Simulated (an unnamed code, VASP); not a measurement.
**Two plane-wave programs on Be**

```xyz
4
Lattice="2.2507 0.0000 0.0000 -1.1253 1.9492 0.0000 0.0000 0.0000 7.1386" Properties=species:S:1:pos:R:3 pbc="T T T"
Be    0.0000    0.0000    0.0000
Be    0.0000    0.0000    3.5693
Be    0.0000    1.2994    5.3540
Be    1.1253    0.6497    1.7847
```

Alike in both runs: task relaxation of cell and atoms; functional PBEsol; k mesh 24 × 24 × 8; occupations gaussian, width 0.1 eV; no spin polarisation.

|  | VASP | unnamed code |
| --- | --- | --- |
| version | VASP 6.6.1 | unnamed code |
| potentials or method | VASP PAW PBE potentials, release 64 (Be) | scalar-relativistic, plane waves, PAW |
| plane-wave cutoff (eV) | 600 | 420 |
| valence electrons in the cell | 8 | 8 |

```tsv
	VASP	unnamed code	unnamed code less VASP
gap on the k mesh at the Fermi level, each at its own relaxed structure (eV)	none	none	-
relaxed volume (Å³/atom)	7.85	7.83	-0.023
relaxed length of the cell vector where the two differ most in proportion (Å)	2.250	2.247	-0.0024
```

VASP's potentials were made for PBE, not for PBEsol. A gap of «none» marks a metal or a gap that the smearing closes.
